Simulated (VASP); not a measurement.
# CdTe (F-43m) in VASP: further runs

CdTe is run at these levels: LDA; tasks: single point.

Everything below comes from runs of VASP 6.6.1. Logs are shortened: lines on timing, memory, paths and dates and some standing lists are left out, and cuts for length are marked.

### Step 1. The cell of the first run

Symmetry: F-43m, No. 216, cubic system. The conventional cell has a = 6.410 Å, b = 6.410 Å, c = 6.410 Å, α = 90.00°, β = 90.00°, γ = 90.00°. Cd (site symmetry -43m) has 4 Te at 2.78 Å within 3.7 Å. Within 3.7 Å of Te (site symmetry -43m) lie 4 Cd at 2.78 Å.

### Step 2. Single point, LDA

Contents of INCAR:

```
ALGO = Normal
EDIFF = 1E-6
ENCUT = 500
GGA_COMPAT = F
ISIF = 2
ISMEAR = 0
LASPH = T
LCHARG = F
LREAL = F
LWAVE = F
NBANDS = 16
NELM = 120
PREC = Accurate
SIGMA = 0.02
```

Contents of KPOINTS:

```
k-points
0
Gamma
  10 10 10
```

Contents of POSCAR:

```
CdTe
1.0
    0.0000000000      3.2048857099      3.2048857099
    3.2048857099      0.0000000000      3.2048857099
    3.2048857099      3.2048857099      0.0000000000
Cd Te
1 1
Direct
    0.0000000000      0.0000000000      0.0000000000
    0.7500000000      0.7500000000      0.7500000000
```

Potentials or basis: VASP PAW LDA potentials, release 64 (Cd, Te).

Launch:

```
$ cat potpaw_LDA.64/Cd/POTCAR potpaw_LDA.64/Te/POTCAR > POTCAR
$ mpirun -np 1 vasp_std > vasp.out
```

OUTCAR:

```text
EDIFF = 1E-6
   ENCUT = 500
   ISIF = 2
   ISMEAR = 0
   LASPH = T
   LREAL = F
   NELM = 120
   PREC = Accurate

 ion  position               nearest neighbor table
   1  0.000  0.000  0.000-   2 2.78   2 2.78   2 2.78   2 2.78
   2  0.750  0.750  0.750-   1 2.78   1 2.78   1 2.78   1 2.78

  LATTYP: Found a face centered cubic cell.
 ALAT       =     6.4097714198

  Lattice vectors:

 A1 = (   0.0000000000,   3.2048857099,   3.2048857099)
 A2 = (   3.2048857099,   0.0000000000,   3.2048857099)
 A3 = (   3.2048857099,   3.2048857099,   0.0000000000)

Analysis of symmetry for initial positions (statically):
=====================================================================
 Subroutine PRICEL returns:
 Original cell was already a primitive cell.

 Routine SETGRP: Setting up the symmetry group for a
 face centered cubic supercell.

 Subroutine GETGRP returns: Found 24 space group operations
 (whereof 24 operations were pure point group operations)
 out of a pool of 48 trial point group operations.

The static configuration has the point symmetry T_d .

Analysis of symmetry for dynamics (positions and initial velocities):
=====================================================================
 Subroutine PRICEL returns:
 Original cell was already a primitive cell.

 Routine SETGRP: Setting up the symmetry group for a
 face centered cubic supercell.

 Subroutine GETGRP returns: Found 24 space group operations
 (whereof 24 operations were pure point group operations)
 out of a pool of 48 trial point group operations.

The dynamic configuration has the point symmetry T_d .

 Subroutine INISYM returns: Found 24 space group operations
 (whereof 24 operations are pure point group operations),
 and found     1 'primitive' translations

----------------------------------------------------------------------------------------

                                     Primitive cell

  volume of cell :      65.8366

  direct lattice vectors                    reciprocal lattice vectors
     0.000000000  3.204885710  3.204885710    -0.156011804  0.156011804  0.156011804
     3.204885710  0.000000000  3.204885710     0.156011804 -0.156011804  0.156011804
     3.204885710  3.204885710  0.000000000     0.156011804  0.156011804 -0.156011804

  length of vectors
     4.532392837  4.532392837  4.532392837     0.270220370  0.270220370  0.270220370

  position of ions in fractional coordinates (direct lattice)
     0.000000000  0.000000000  0.000000000
     0.750000000  0.750000000  0.750000000

  ion indices of the primitive-cell ions
   primitive index   ion index
                 1           1
                 2           2

----------------------------------------------------------------------------------------

 KPOINTS: k-points

Automatic generation of k-mesh.
 Grid dimensions read from file:
 generate k-points for:   10   10   10

 Generating k-lattice:

  Cartesian coordinates                     Fractional coordinates (reciprocal lattice)
    -0.015601180  0.015601180  0.015601180     0.100000000  0.000000000  0.000000000
     0.015601180 -0.015601180  0.015601180     0.000000000  0.100000000  0.000000000
     0.015601180  0.015601180 -0.015601180     0.000000000  0.000000000  0.100000000

  Length of vectors
     0.027022037  0.027022037  0.027022037

  Shift w.r.t. Gamma in fractional coordinates (k-lattice)
     0.000000000  0.000000000  0.000000000

 Subroutine IBZKPT returns following result:
 ===========================================

 Found     47 irreducible k-points:

 Following reciprocal coordinates:
            Coordinates               Weight
  0.000000  0.000000  0.000000      1.000000
  0.100000  0.000000  0.000000      8.000000
  0.200000  0.000000  0.000000      8.000000
  0.300000  0.000000  0.000000      8.000000
  0.400000  0.000000  0.000000      8.000000
  0.500000  0.000000  0.000000      4.000000
[... 16 lines left out ...]
  0.300000  0.300000  0.000000      6.000000
  0.400000  0.300000  0.000000     24.000000
 [... further k-points ...]
   k-points           NKPTS =     47   k-points in BZ     NKDIM =     47   number of bands    NBANDS=     16
   number of dos      NEDOS =    301   number of ions     NIONS =      2
   total plane-waves  NPLWV =  46656
   dimension x,y,z NGX =    36 NGY =   36 NGZ =   36
   dimension x,y,z NGXF=    72 NGYF=   72 NGZF=   72
   ions per type =               1   1
   NGX,Y,Z   is equivalent  to a cutoff of  13.20, 13.20, 13.20 a.u.
   NGXF,Y,Z  is equivalent  to a cutoff of  26.41, 26.41, 26.41 a.u.
 SYSTEM =  unknown system
   PREC   = accura    normal or accurate (medium, high low for compatibility)
   ISTART =      0    job   : 0-new  1-cont  2-samecut
   ICHARG =      2    charge: 1-file 2-atom 10-const
   ISPIN  =      1    spin polarized calculation?
   LNONCOLLINEAR =      F non collinear calculations
   LSORBIT =      F    spin-orbit coupling
   LASPH  =      T    aspherical Exc in radial PAW
   ENCUT  =  500.0 eV  36.75 Ry    6.06 a.u.   8.26  8.26  8.26*2*pi/ulx,y,z
   NELM   =    120;   NELMIN=  2; NELMDL= -5     # of ELM steps
   EDIFF  = 0.1E-05   stopping-criterion for ELM
   LREAL  =      F    real-space projection
   EDIFFG = 0.1E-04   stopping-criterion for IOM
   NSW    =      0    number of steps for IOM
   IBRION =     -1    ionic relax: 0-MD 1-quasi-New 2-CG
   NFREE  =      0    steps in history (QN), initial steepest desc. (CG)
   ISIF   =      2    stress and relaxation
   ISYM   =      2    0-nonsym 1-usesym 2-fastsym
   POTIM  = 0.5000    time-step for ionic-motion
   TEBEG  =    0.0;   TEEND  =   0.0 temperature during run
   PSTRESS=    0.0 pullay stress
   NELECT =      18.0000    total number of electrons
   NUPDOWN=      -1.0000    fix difference up-down
   EMIN   =  10.00;   EMAX   =-10.00  energy-range for DOS
   EFERMI =   0.00;   METHOD = LEGACY
   ISMEAR =     0;   SIGMA  =   0.02  broadening in eV -4-tet -1-fermi 0-gaus
   EFERMI_NEDOS =   21; number of points for ismear=-14 and -15
   IALGO  =     38    algorithm
   IMIX   =      4    mixing-type and parameters
     AMIX     =   0.40;   BMIX     =  1.00
     AMIX_MAG =   1.60;   BMIX_MAG =  1.00
  volume/ion in A,a.u.               =      32.92       222.14
  Fermi-wavevector in a.u.,A,eV,Ry     =   1.062535  2.007899 15.360705  1.128980
  Thomas-Fermi vector in A             =   2.197989
   LORBIT       =      0    0 simple, 1 ext, 2 COOP (PROOUT), +10 PAW based schemes
   GGA     = CA    functional components
   LHFCALC =     F    Hartree Fock is set to
   AEXX    =    0.0000 exact exchange contribution
   IVDW    =     0    specifies the selected vdW correction
   LEPSILON=     F    determine dielectric tensor
   LRPA    =     F    only Hartree local field effects (RPA)
 non-spin polarized calculation
 Gauss-broadening in eV      SIGMA  =   0.02
  energy-cutoff  :      500.00
  volume of cell :       65.84
 maximum number of plane-waves:      1695
 NGX is ok and might be reduce to    36

 number of electron      17.9999995 magnetization

 Free energy of the ion-electron system (eV)
  ---------------------------------------------------
  ext. energy  EPLUGINS =         0.00000000
  ---------------------------------------------------
  free energy    TOTEN  =        -6.05189099 eV

  energy without entropy =       -6.05189099  energy(sigma->0) =       -6.05189099

 E-fermi :   2.5634     XC(G=0):  -9.0905

 val. band max:        2.4662680858   @ k =   0.0000   0.0000   0.0000
 cond. band min:       3.1205065251   @ k =   0.0000   0.0000   0.0000
 fundamental gap:      0.6542384393
 Fermi energy:         2.5633991147

 k-point     1 :       0.0000    0.0000    0.0000
  band No.  band energies     occupation
      1      -8.9699      2.00000
      2      -5.9449      2.00000
      3      -5.9449      2.00000
      4      -5.9449      2.00000
      5      -5.6553      2.00000
      6      -5.6553      2.00000
[... 8 lines left out ...]
     15      11.8604      0.00000
     16      11.8604      0.00000

 k-point     2 :       0.1000    0.0000    0.0000
  band No.  band energies     occupation
      1      -8.9284      2.00000
      2      -5.9368      2.00000
      3      -5.9368      2.00000
      4      -5.9161      2.00000
      5      -5.6561      2.00000
      6      -5.6561      2.00000
[... 8 lines left out ...]
     15      11.2171      0.00000
     16      11.2171      0.00000

 k-point     3 :       0.2000    0.0000    0.0000
  band No.  band energies     occupation
      1      -8.8188      2.00000
      2      -5.9167      2.00000
      3      -5.9167      2.00000
      4      -5.8197      2.00000
      5      -5.6569      2.00000
      6      -5.6569      2.00000
[... 8 lines left out ...]
     15      10.8188      0.00000
     16      10.8188      0.00000

 k-point     4 :       0.3000    0.0000    0.0000
  band No.  band energies     occupation
      1      -8.6829      2.00000
      2      -5.8946      2.00000
      3      -5.8946      2.00000
      4      -5.6543      2.00000
      5      -5.6543      2.00000
      6      -5.6400      2.00000
[... 8 lines left out ...]
     15      11.0756      0.00000
     16      11.0756      0.00000

 k-point     5 :       0.4000    0.0000    0.0000
  band No.  band energies     occupation
      1      -8.5742      2.00000
      2      -5.8797      2.00000
      3      -5.8797      2.00000
      4      -5.6488      2.00000
      5      -5.6488      2.00000
      6      -5.4084      2.00000
[... 8 lines left out ...]
     15      11.9374      0.00000
     16      11.9374      0.00000

 k-point     6 :       0.5000    0.0000    0.0000
  band No.  band energies     occupation
      1      -8.5332      2.00000
      2      -5.8749      2.00000
      3      -5.8749      2.00000
      4      -5.6457      2.00000
      5      -5.6457      2.00000
      6      -5.2832      2.00000
[... 8 lines left out ...]
     15      12.7616      0.00000
     16      12.7616      0.00000

 k-point     7 :       0.1000    0.1000    0.0000
  band No.  band energies     occupation
      1      -8.9146      2.00000
      2      -5.9293      2.00000
      3      -5.9293      2.00000
      4      -5.9164      2.00000
      5      -5.6605      2.00000
      6      -5.6521      2.00000
[... 8 lines left out ...]
     15      10.6489      0.00000
     16      11.9465      0.00000

 k-point     8 :       0.2000    0.1000    0.0000
  band No.  band energies     occupation
      1      -8.8277      2.00000
      2      -5.9151      2.00000
      3      -5.9088      2.00000
      4      -5.8464      2.00000
      5      -5.6633      2.00000
      6      -5.6495      2.00000
[... 8 lines left out ...]
     15      11.3307      0.00000
     16      11.6124      0.00000

 k-point     9 :       0.3000    0.1000    0.0000
  band No.  band energies     occupation
      1      -8.7008      2.00000
      2      -5.8959      2.00000
      3      -5.8855      2.00000
      4      -5.7135      2.00000
      5      -5.6466      2.00000
      6      -5.6421      2.00000
[... 8 lines left out ...]
     15      11.3069      0.00000
     16      11.6647      0.00000
[... 172 lines left out ...]
 k-point    19 :       0.5000    0.2000    0.0000
  band No.  band energies     occupation
      1      -8.4882      2.00000
      2      -5.8528      2.00000
      3      -5.8344      2.00000
      4      -5.6861      2.00000
      5      -5.6410      2.00000
      6      -5.2481      2.00000
[... 8 lines left out ...]
     15      12.7189      0.00000
     16      12.9025      0.00000

 k-point    20 :      -0.4000    0.2000    0.0000
  band No.  band energies     occupation
      1      -8.4801      2.00000
      2      -5.8525      2.00000
      3      -5.8402      2.00000
      4      -5.6688      2.00000
      5      -5.6517      2.00000
      6      -5.2068      2.00000
[... 8 lines left out ...]
     15      11.6556      0.00000
     16      12.5652      0.00000

 k-point    21 :      -0.3000    0.2000    0.0000
  band No.  band energies     occupation
      1      -8.5363      2.00000
      2      -5.8579      2.00000
      3      -5.8576      2.00000
      4      -5.6632      2.00000
      5      -5.6632      2.00000
      6      -5.3672      2.00000
[... 8 lines left out ...]
     15      11.8030      0.00000
     16      13.0020      0.00000

 k-point    22 :      -0.2000    0.2000    0.0000
  band No.  band energies     occupation
      1      -8.6375      2.00000
      2      -5.8835      2.00000
      3      -5.8712      2.00000
      4      -5.6758      2.00000
      5      -5.6676      2.00000
      6      -5.5646      2.00000
[... 8 lines left out ...]
     15      11.9720      0.00000
     16      12.6581      0.00000

 k-point    23 :       0.3000    0.3000    0.0000
  band No.  band energies     occupation
      1      -8.5911      2.00000
      2      -5.8304      2.00000
      3      -5.8304      2.00000
      4      -5.7645      2.00000
      5      -5.6334      2.00000
      6      -5.5472      2.00000
[... 8 lines left out ...]
     15      12.5989      0.00000
     16      13.9195      0.00000

 k-point    24 :       0.4000    0.3000    0.0000
  band No.  band energies     occupation
      1      -8.5073      2.00000
      2      -5.8189      2.00000
      3      -5.8075      2.00000
      4      -5.7476      2.00000
      5      -5.6304      2.00000
      6      -5.3937      2.00000
[... 8 lines left out ...]
     15      13.0046      0.00000
     16      14.1196      0.00000

 [... further k-points ...]

------------------------ aborting loop because EDIFF is reached ----------------------------------------

  FORCE on cell =-STRESS in cart. coord.  units (eV):
  Direction    XX          YY          ZZ          XY          YZ          ZX
  --------------------------------------------------------------------------------------
  -------------------------------------------------------------------------------------
  Total        0.0998834      0.0998834      0.0998834      0.0000000      0.0000000      0.0000000
  in kB        2.4307280      2.4307280      2.4307280      0.0000000      0.0000000      0.0000000
  external PRESSURE =       2.4307280 kB  Pullay stress =       0.0000000 kB

 VOLUME and BASIS-vectors are now :
 -----------------------------------------------------------------------------
  energy-cutoff  :      500.00
  volume of cell :       65.84
      direct lattice vectors                 reciprocal lattice vectors
     0.000000000  3.204885710  3.204885710    -0.156011804  0.156011804  0.156011804
     3.204885710  0.000000000  3.204885710     0.156011804 -0.156011804  0.156011804
     3.204885710  3.204885710  0.000000000     0.156011804  0.156011804 -0.156011804

 POSITION                                       TOTAL-FORCE (eV/Angst)
 -----------------------------------------------------------------------------------
      0.00000      0.00000      0.00000        -0.000000     -0.000000     -0.000000
      4.80733      4.80733      4.80733         0.000000      0.000000      0.000000
 -----------------------------------------------------------------------------------
    total drift:                               -0.000000     -0.000000     -0.000000

  FREE ENERGIE OF THE ION-ELECTRON SYSTEM (eV)
  ---------------------------------------------------
  free  energy   TOTEN  =        -6.0518909858 eV

  energy  without entropy=       -6.0518909858  energy(sigma->0) =       -6.05189099
```

Wall time 42 s (1 thread of Intel Xeon (Emerald Rapids), shared host); peak memory 0.2 GiB.

Results:

- Free energy: -6.0519 eV
- Pressure: 0.2 GPa
- Band gap on the k mesh: 0.65 eV

Caveat: semilocal functionals underestimate gaps, and a narrow one can read as zero; spin-orbit coupling is left out, which moves the levels of the heavy elements.

### Step 3. Single point, LDA (29.96 Å³/atom)

This run uses another cell than the first one, of 29.96 Å³/atom.

Contents of INCAR:

```
SYSTEM = CdTe
  PREC = Accurate
  ENCUT = 500
  EDIFF = 1E-6
  ISMEAR = 0
  SIGMA = 0.02
  LREAL = .FALSE.
  LASPH = .TRUE.
  NELM = 120
  ALGO = Normal
  ISIF = 2
  LWAVE = .FALSE.
  LCHARG = .FALSE.
  GGA = CA
  NBANDS = 16
  GGA_COMPAT = .FALSE.
```

Contents of KPOINTS:

```
regular mesh
0
G
  10 10 10
  0 0 0
```

Contents of POSCAR:

```
CdTe
1.0
    0.0000000000      3.1057012541      3.1057012541
    3.1057012541      0.0000000000      3.1057012541
    3.1057012541      3.1057012541      0.0000000000
Cd Te
1 1
Direct
    0.0000000000      0.0000000000      0.0000000000
    0.7500000000      0.7500000000      0.7500000000
```

Potentials or basis: VASP PAW LDA potentials, release 64 (Cd, Te).

Launch:

```
$ cat potpaw_LDA.64/Cd/POTCAR potpaw_LDA.64/Te/POTCAR > POTCAR
$ mpirun -np 1 vasp_std > vasp.out
```

It took 16 s on 1 thread of Intel Xeon (Emerald Rapids), shared host; peak memory 0.18 GiB.

The run converged. Its results:

```
Free energy            : -5.9483 eV
Pressure               : 5.8 GPa
Band gap on the k mesh : 0.95 eV
```

Levels at points of the mesh, in eV from the valence-band top:
| k point | band 6 | band 7 | band 8 | band 9 | band 10 | band 11 | band 12 | band 13 |
| --- | --- | --- | --- | --- | --- | --- | --- | --- |
| (0.00, 0.00, 0.00) | -8.46 | 0.00 | 0.00 | 0.00 | 0.95 | 4.39 | 4.39 | 4.39 |
| (0.50, 0.00, 0.00) | -8.00 | -5.30 | -1.00 | -1.00 | 1.78 | 5.02 | 5.02 | 6.86 |
| (0.50, 0.50, 0.00) | -7.82 | -5.04 | -2.37 | -2.37 | 2.14 | 2.47 | 9.39 | 9.64 |

Caveat: the cell stands under pressure; spin-orbit coupling is left out, which moves the levels of the heavy elements.
